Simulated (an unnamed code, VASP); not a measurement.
# One calculation of Ga2TeS5, two programs

```
Ga Te S
1.0
     3.71351    0.00000    0.00000
    -1.85675    3.21599    0.00000
     0.00000    0.00000   16.79779
Ga Te S
2 1 5
Direct
  0.33333 0.66667 0.30086
  0.66667 0.33333 0.07769
  0.33333 0.66667 0.68856
  0.66667 0.33333 0.36109
  0.33333 0.66667 0.16826
  0.00000 0.00000 0.01094
  0.00000 0.00000 0.59333
  0.66667 0.33333 0.78326
```

Alike in both runs: functional PBE; k mesh 12 × 12 × 2; occupations gaussian, width 0.02 eV; no spin polarisation.

The unnamed code relaxed the structure, and its values are those at the end. VASP's run is a single point on that final structure, the one shown.

|  | VASP | unnamed code |
| --- | --- | --- |
| version | VASP 6.6.1 | unnamed code |
| potentials or method | VASP PAW PBE potentials, release 64 (Ga_d, Te, S) | scalar-relativistic, plane waves, PAW |
| plane-wave cutoff (eV) | 500 | 420 |
| valence electrons in the cell | 62 | 72 |

|  | VASP | unnamed code | unnamed code less VASP |
| --- | --- | --- | --- |
| gap on the k mesh at the Fermi level (eV) | 0.79 | 0.78 | -0.006 |
| least direct gap on the mesh (eV) | 1.38 | 1.37 | -0.006 |
| pressure (GPa) | 0.0 | 0.0 | +0.02 |
| rms of the force components (eV/Å) | 0.009 | 0.001 | -0.0079 |

VASP's potentials hold 62 valence electrons a cell and the unnamed code's 72, so a difference there can come from the potentials and not from the codes.

Spin-orbit coupling is off throughout.

How long it took:

- unnamed code: 287 s of wall time on 1 thread of an Intel Xeon Platinum 8259CL (Skylake/Cascade Lake), started by `dft run input.yaml --threads 1 --pin off --max-ram 2560MiB --backend cpu --events-out ev --progress --plain --runs-dir out`.

Each run was timed once on a shared host, so it is rough. The unnamed code's time covers its whole relaxation, of 7 steps. The unnamed code was a development build.
